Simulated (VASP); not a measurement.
Here is a VASP 6.6.1 calculation.

The input INCAR:

```
SYSTEM = SiC
PREC = Accurate
ENCUT = 600
EDIFF = 1E-7
ISMEAR = 0
SIGMA = 0.01
LREAL = .FALSE.
LASPH = .TRUE.
NELM = 120
ALGO = Normal
ISIF = 3
LWAVE = .FALSE.
LCHARG = .FALSE.
IBRION = 2
NSW = 80
EDIFFG = -0.001
PSTRESS = 70.0
GGA_COMPAT = .FALSE.
NELMIN = 4
```

KPOINTS

```
Automatic mesh
0
G
  12 12 12
  0 0 0
```

The input POSCAR:

```
SiC
1.0
    0.0000000000      2.1644897644      2.1644897644
    2.1644897644      0.0000000000      2.1644897644
    2.1644897644      2.1644897644      0.0000000000
Si C
1 1
Direct
    0.0000000000      0.0000000000      0.0000000000
    0.7500000000      0.7500000000      0.7500000000
```

Potentials or basis: VASP PAW LDA potentials, release 64 (Si, C).

Command:

```bash
$ cat potpaw_LDA.64/Si/POTCAR potpaw_LDA.64/C/POTCAR > POTCAR
$ mpirun -np 1 vasp_std > vasp.out
```

Task: Estimate the relaxed cell.

Result: a = 3.033 Å, b = 3.033 Å, c = 3.033 Å, α = 60.00°, β = 60.00°, γ = 60.00°.

Task: Estimate the space group after relaxing (to 0.1 Å).

Result: F-43m (No. 216).

Final structure:
```yaml
crystal:
  lattice:
    - [0.00000, 2.14446, 2.14446]
    - [2.14446, 0.00000, 2.14446]
    - [2.14446, 2.14446, 0.00000]
  atoms:
    - { symbol: Si, position: [0.00000, 0.00000, 0.00000] }
    - { symbol: C, position: [0.75000, 0.75000, 0.75000] }
```

 LDA usually gives volumes a few per cent too small.

The LDA cell relaxation behind this (2 atoms in its input) took 19 s on one MPI rank of Intel Xeon (Emerald Rapids). The host was shared with other jobs.
